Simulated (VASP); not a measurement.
# In3H2 (P-3m1) in VASP: further runs

The runs below take In3H2 through single point, relaxation of cell and atoms, with PBE.

Program: VASP 6.6.1. These are calculated values, not measurements. Logs are shortened: lines on timing, memory, paths and dates and some standing lists are left out, and cuts for length are marked.

### 1 The cell of the first run

The structure is trigonal, space group P-3m1 (No. 164). Conventional cell: a = 3.572 Å, b = 3.572 Å, c = 8.523 Å, α = 90.00°, β = 90.00°, γ = 120.00°. In (site symmetry -3m) has 6 H at 2.97 Å and 12 In at 3.57 to 3.59 Å within 3.9 Å. In (site symmetry 3m) has 3 H at 2.21 Å within 2.9 Å. H (site symmetry 3m) has 6 In at 2.21 to 2.97 Å within 3.0 Å.

### 2 Single point, PBE

Contents of INCAR:

```
SYSTEM = In3H2
  PREC = Accurate
  ENCUT = 520
  EDIFF = 1E-6
  ISMEAR = 0
  SIGMA = 0.1
  LREAL = .FALSE.
  LASPH = .TRUE.
  NELM = 80
  ALGO = Normal
  ISIF = 2
  LWAVE = .FALSE.
  LCHARG = .FALSE.
  GGA = PE
  NBANDS = 28
```

Contents of KPOINTS:

```
Automatic mesh
0
G
  12 12 6
  0 0 0
```

Contents of POSCAR:

```
In3H2
1.0
    3.5715708569      0.0000000000      0.0000000000
   -1.7857854285      3.0930710935      0.0000000000
    0.0000000000      0.0000000000      8.5233220396
In H
3 2
Direct
    0.0000000000      0.0000000000      0.0000000000
    0.3333333333      0.6666666667      0.6556537624
    0.6666666667      0.3333333333      0.3443462376
    0.3333333333      0.6666666667      0.2509375573
    0.6666666667      0.3333333333      0.7490624427
```

Potentials or basis: VASP PAW PBE potentials, release 64 (In_d, H).

On the command line:

```console
> cat potpaw_PBE.64/In_d/POTCAR potpaw_PBE.64/H/POTCAR > POTCAR
> mpirun -np 1 vasp_std > vasp.out
```

OUTCAR:

```text
SYSTEM = In3H2
   PREC = Accurate
   ENCUT = 520
   EDIFF = 1E-6
   ISMEAR = 0
   LREAL = .FALSE.
   LASPH = .TRUE.
   NELM = 80
   ISIF = 2
   GGA = PE

 ion  position               nearest neighbor table
   1  0.000  0.000  0.000-   2 3.59   3 3.59   3 3.59   2 3.59   3 3.59   2 3.59
   2  0.333  0.667  0.656-   5 2.21   5 2.21   5 2.21   3 3.36   3 3.36   3 3.36   1 3.59   1 3.59
                             1 3.59
   3  0.667  0.333  0.344-   4 2.21   4 2.21   4 2.21   2 3.36   2 3.36   2 3.36   1 3.59   1 3.59
                             1 3.59
   4  0.333  0.667  0.251-   3 2.21   3 2.21   3 2.21
   5  0.667  0.333  0.749-   2 2.21   2 2.21   2 2.21

  LATTYP: Found a hexagonal cell.
 ALAT       =     3.5715708569
 C/A-ratio  =     2.3864350957

  Lattice vectors:

 A1 = (   3.5715708569,   0.0000000000,   0.0000000000)
 A2 = (  -1.7857854285,   3.0930710935,   0.0000000000)
 A3 = (   0.0000000000,   0.0000000000,   8.5233220396)

Analysis of symmetry for initial positions (statically):
=====================================================================
 Subroutine PRICEL returns:
 Original cell was already a primitive cell.

 Routine SETGRP: Setting up the symmetry group for a
 hexagonal supercell.

 Subroutine GETGRP returns: Found 12 space group operations
 (whereof 12 operations were pure point group operations)
 out of a pool of 24 trial point group operations.

The static configuration has the point symmetry D_3d.

Analysis of symmetry for dynamics (positions and initial velocities):
=====================================================================
 Subroutine PRICEL returns:
 Original cell was already a primitive cell.

 Routine SETGRP: Setting up the symmetry group for a
 hexagonal supercell.

 Subroutine GETGRP returns: Found 12 space group operations
 (whereof 12 operations were pure point group operations)
 out of a pool of 24 trial point group operations.

The dynamic configuration has the point symmetry D_3d.

 Subroutine INISYM returns: Found 12 space group operations
 (whereof 12 operations are pure point group operations),
 and found     1 'primitive' translations

[... 94 lines left out ...]
   ISPIN  =      1    spin polarized calculation?
   LNONCOLLINEAR =      F non collinear calculations
   LSORBIT =      F    spin-orbit coupling
   LASPH  =      T    aspherical Exc in radial PAW
   ENCUT  =  520.0 eV  38.22 Ry    6.18 a.u.   6.64  6.64 15.85*2*pi/ulx,y,z
   NELM   =     80;   NELMIN=  2; NELMDL= -5     # of ELM steps
   EDIFF  = 0.1E-05   stopping-criterion for ELM
   LREAL  =      F    real-space projection
   EDIFFG = 0.1E-04   stopping-criterion for IOM
   NSW    =      0    number of steps for IOM
   IBRION =     -1    ionic relax: 0-MD 1-quasi-New 2-CG
   NFREE  =      0    steps in history (QN), initial steepest desc. (CG)
   ISIF   =      2    stress and relaxation
   ISYM   =      2    0-nonsym 1-usesym 2-fastsym
   POTIM  = 0.5000    time-step for ionic-motion
   TEBEG  =    0.0;   TEEND  =   0.0 temperature during run
   PSTRESS=    0.0 pullay stress
   NELECT =      41.0000    total number of electrons
   NUPDOWN=      -1.0000    fix difference up-down
   EMIN   =  10.00;   EMAX   =-10.00  energy-range for DOS
   EFERMI =   0.00;   METHOD = LEGACY
   ISMEAR =     0;   SIGMA  =   0.10  broadening in eV -4-tet -1-fermi 0-gaus
   EFERMI_NEDOS =   21; number of points for ismear=-14 and -15
   IALGO  =     38    algorithm
   IMIX   =      4    mixing-type and parameters
     AMIX     =   0.40;   BMIX     =  1.00
     AMIX_MAG =   1.60;   BMIX_MAG =  1.00
  volume/ion in A,a.u.               =      18.83       127.08
  Fermi-wavevector in a.u.,A,eV,Ry     =   1.240843  2.344853 20.948765  1.539691
  Thomas-Fermi vector in A             =   2.375266
   LORBIT       =      0    0 simple, 1 ext, 2 COOP (PROOUT), +10 PAW based schemes
   GGA     = PE    functional components
   LHFCALC =     F    Hartree Fock is set to
   AEXX    =    0.0000 exact exchange contribution
   IVDW    =     0    specifies the selected vdW correction
   LEPSILON=     F    determine dielectric tensor
   LRPA    =     F    only Hartree local field effects (RPA)
 non-spin polarized calculation
 Gauss-broadening in eV      SIGMA  =   0.10
  energy-cutoff  :      520.00
  volume of cell :       94.16
 maximum number of plane-waves:      2565
 NGX is ok and might be reduce to    28

 number of electron      41.0000012 magnetization

 Free energy of the ion-electron system (eV)
  ---------------------------------------------------
  ext. energy  EPLUGINS =         0.00000000
  ---------------------------------------------------
  free energy    TOTEN  =       -12.76493028 eV

  energy without entropy =      -12.75809819  energy(sigma->0) =      -12.76151423

 E-fermi :   6.1248     XC(G=0):  -9.7694

 val. band max:        6.0882581534   @ k =   0.4167   0.0000   0.3333
 cond. band min:       6.1335252157   @ k =   0.2500   0.1667   0.3333
 fundamental gap:      0.0452670623
 Fermi energy:         6.1248441763

 k-point     1 :       0.0000    0.0000    0.0000
  band No.  band energies     occupation
      1      -8.5481      2.00000
      2      -8.5394      2.00000
      3      -8.5156      2.00000
      4      -8.5156      2.00000
      5      -8.5001      2.00000
      6      -8.5001      2.00000
[... 733 lines left out ...]
     27      12.7059      0.00000
     28      13.6751      0.00000

 [... further k-points ...]

------------------------ aborting loop because EDIFF is reached ----------------------------------------

  FORCE on cell =-STRESS in cart. coord.  units (eV):
  Direction    XX          YY          ZZ          XY          YZ          ZX
  --------------------------------------------------------------------------------------
  -------------------------------------------------------------------------------------
  Total       -0.0357370     -0.0357370     -0.0371808      0.0000000     -0.0000000      0.0000000
  in kB       -0.6080944     -0.6080944     -0.6326613      0.0000000     -0.0000000      0.0000000
  external PRESSURE =      -0.6162834 kB  Pullay stress =       0.0000000 kB

 VOLUME and BASIS-vectors are now :
 -----------------------------------------------------------------------------
  energy-cutoff  :      520.00
  volume of cell :       94.16
      direct lattice vectors                 reciprocal lattice vectors
     3.571570857  0.000000000  0.000000000     0.279988845  0.161651635  0.000000000
    -1.785785429  3.093071093  0.000000000     0.000000000  0.323303270  0.000000000
     0.000000000  0.000000000  8.523322040     0.000000000  0.000000000  0.117325146

 POSITION                                       TOTAL-FORCE (eV/Angst)
 -----------------------------------------------------------------------------------
      0.00000      0.00000      0.00000        -0.000000      0.000000      0.000000
     -0.00000      2.06205      5.58835         0.000000     -0.000000      0.000406
      1.78579      1.03102      2.93497        -0.000000      0.000000     -0.000406
     -0.00000      2.06205      2.13882         0.000000      0.000000     -0.000133
      1.78579      1.03102      6.38450         0.000000      0.000000      0.000133
 -----------------------------------------------------------------------------------
    total drift:                                0.000000      0.000000      0.000000

  FREE ENERGIE OF THE ION-ELECTRON SYSTEM (eV)
  ---------------------------------------------------
  free  energy   TOTEN  =       -12.7649302754 eV

  energy  without entropy=      -12.7580981911  energy(sigma->0) =      -12.76151423
```

OSZICAR:

```text
N       E                     dE             d eps       ncg     rms          rms(c)
DAV:   1     0.367022301892E+03    0.36702E+03   -0.19427E+04  5600   0.188E+03
DAV:   2     0.214820246016E+02   -0.34554E+03   -0.33982E+03  5612   0.436E+02
DAV:   3    -0.119661781732E+02   -0.33448E+02   -0.33012E+02  6532   0.158E+02
DAV:   4    -0.132884142961E+02   -0.13222E+01   -0.13204E+01  6724   0.341E+01
DAV:   5    -0.133613822333E+02   -0.72968E-01   -0.72961E-01  8736   0.634E+00    0.502E+00
DAV:   6    -0.128330933572E+02    0.52829E+00   -0.73564E-01  7788   0.805E+00    0.253E+00
DAV:   7    -0.127637493641E+02    0.69344E-01   -0.68510E-01  6920   0.440E+00    0.696E-01
DAV:   8    -0.127649556565E+02   -0.12063E-02   -0.91056E-02  6336   0.295E+00    0.279E-01
DAV:   9    -0.127647481779E+02    0.20748E-03   -0.56715E-03  6688   0.107E+00    0.189E-01
DAV:  10    -0.127648879313E+02   -0.13975E-03   -0.19451E-03  7836   0.381E-01    0.178E-01
DAV:  11    -0.127649777815E+02   -0.89850E-04   -0.46473E-04  7164   0.214E-01    0.751E-02
DAV:  12    -0.127649278593E+02    0.49922E-04   -0.16109E-04  7804   0.144E-01    0.120E-02
DAV:  13    -0.127649300292E+02   -0.21699E-05   -0.26578E-05  6468   0.411E-02    0.124E-02
DAV:  14    -0.127649302754E+02   -0.24619E-06   -0.15577E-06  4168   0.127E-02
   1 F= -.12764930E+02 E0= -.12761514E+02  d E =-.683208E-02
```

stdout:

```text
POSCAR found type information on POSCAR InH
 POSCAR found :  2 types and       5 ions
 scaLAPACK will be used
 LDA part: xc-table for (Slater+PW92), standard interpolation
 POSCAR, INCAR and KPOINTS ok, starting setup
 FFT: planning ... GRIDC
 FFT: planning ... GRID_SOFT
 FFT: planning ... GRID
 WAVECAR not read
 entering main loop
```

It took 2.8 min on 1 thread of Intel Xeon Platinum 8488C (Sapphire Rapids), shared host; peak memory 0.35 GiB.

Results:

```yaml
Free_energy: -12.7649 eV
Pressure: -0.1 GPa
Band_gap_on_the_k_mesh: zero (an odd number of electrons rules out a gap without spin polarisation)
```

Caveat: spin-orbit coupling is left out, which moves the levels of the heavy elements.

### 3 Relaxation of cell and atoms, PBE

This run uses another cell than the first one, of 19.02 Å³/atom.

Contents of INCAR:

```
SYSTEM = In3H2
PREC = Accurate
ENCUT = 600
EDIFF = 1E-6
ISMEAR = 0
SIGMA = 0.1
LREAL = .FALSE.
LASPH = .TRUE.
NELM = 60
ALGO = Normal
ISIF = 3
LWAVE = .FALSE.
LCHARG = .FALSE.
GGA = PE
IBRION = 2
NSW = 100
EDIFFG = -0.01
```

Contents of KPOINTS:

```
regular mesh
0
G
  12 12 6
  0 0 0
```

Contents of POSCAR:

```
In3H2
1.0
    3.5931549402      0.0000000000      0.0000000000
   -1.7965774701      3.1117634579      0.0000000000
    0.0000000000      0.0000000000      8.5060516263
In H
3 2
Direct
    0.0000000000      0.0000000000      0.0000000000
    0.3333333333      0.6666666667      0.6565128658
    0.6666666667      0.3333333333      0.3434871342
    0.3333333333      0.6666666667      0.2482002710
    0.6666666667      0.3333333333      0.7517997290
```

Potentials or basis: VASP PAW PBE potentials, release 64 (In_d, H).

On the command line:

```console
> cat potpaw_PBE.64/In_d/POTCAR potpaw_PBE.64/H/POTCAR > POTCAR
> mpirun -np 1 vasp_std > vasp.out
```

Wall time 23 min (1 thread of Intel Xeon Platinum 8488C (Sapphire Rapids), shared host); peak memory 0.41 GiB.

Results (log left out):

```
Free energy                           : -12.7655 eV
Relaxed volume                        : 18.83 Å³/atom
Relaxed cell                          : a = 3.572 Å, b = 3.572 Å, c = 8.520 Å, α = 90.00°, β = 90.00°, γ = 120.00°
Space group after relaxing (to 0.1 Å) : P-3m1 (No. 164)
Energy gained by relaxing             : 0.5 meV/atom
Ionic steps                           : 12
Pressure after relaxing               : 0.0 GPa
Largest force after relaxing          : 0.007 eV/Å
```

Forces in eV/Å, atoms in the order of the input:
```
In   0.000  0.000  0.000
In   0.000  0.000  0.004
In   0.000  0.000 -0.004
H    0.000  0.000  0.007
H    0.000  0.000 -0.007
```

Step by step:
| step | energy change (eV) | largest force (eV/Å) | pressure (GPa) | volume (Å³) |
| --- | --- | --- | --- | --- |
| 1 | 0.0000 | 0.0333 | -0.46 | 95.11 |
| 2 | -0.0017 | 0.0249 | -0.15 | 94.35 |
| 3 | -0.0019 | 0.0163 | 0.13 | 93.62 |
| 4 | -0.0020 | 0.0193 | 0.01 | 93.88 |
| 5 | -0.0020 | 0.0189 | 0.04 | 93.84 |
| 6 | -0.0021 | 0.0185 | 0.05 | 93.87 |
| 7 | -0.0023 | 0.0171 | 0.05 | 93.94 |
| 8 | -0.0023 | 0.0141 | -0.02 | 94.10 |
| 9 | -0.0024 | 0.0155 | 0.04 | 94.02 |
| 10 | -0.0025 | 0.0136 | -0.05 | 94.21 |
| 11 | -0.0025 | 0.0130 | -0.06 | 94.26 |
| 12 | -0.0026 | 0.0067 | -0.02 | 94.17 |

Final structure:
```cif
data_structure
_symmetry_space_group_name_H-M 'P 1'
_symmetry_Int_Tables_number 1
_cell_length_a 3.5724
_cell_length_b 3.5724
_cell_length_c 8.5202
_cell_angle_alpha 90.000
_cell_angle_beta 90.000
_cell_angle_gamma 120.000
_cell_volume 94.17
loop_
_atom_site_label
_atom_site_type_symbol
_atom_site_fract_x
_atom_site_fract_y
_atom_site_fract_z
_atom_site_occupancy
In1 In 0.00000 0.00000 0.00000 1
In2 In 0.33333 0.66667 0.65563 1
In3 In 0.66667 0.33333 0.34437 1
H1 H 0.33333 0.66667 0.25034 1
H2 H 0.66667 0.33333 0.74966 1
```

Levels at points of the mesh, in eV from the Fermi level:
| k point | band 19 | band 20 | band 21 | band 22 | band 23 | band 24 |
| --- | --- | --- | --- | --- | --- | --- |
| (0.00, 0.00, 0.00) | -1.73 | 0.40 | 3.35 | 4.99 | 6.60 | 6.60 |
| (0.50, 0.00, 0.00) | -3.19 | -2.61 | -1.96 | 1.68 | 2.74 | 2.85 |
| (0.00, 0.00, 0.50) | -3.90 | 2.64 | 2.82 | 5.86 | 6.51 | 6.51 |
| (0.50, 0.00, 0.50) | -4.12 | -1.60 | -0.62 | 0.41 | 1.25 | 3.30 |

Caveat: the highest band is partly filled, so the run has too few bands; spin-orbit coupling is left out, which moves the levels of the heavy elements.

The gap in the log of VASP goes by the Fermi energy; the results here count the filled bands.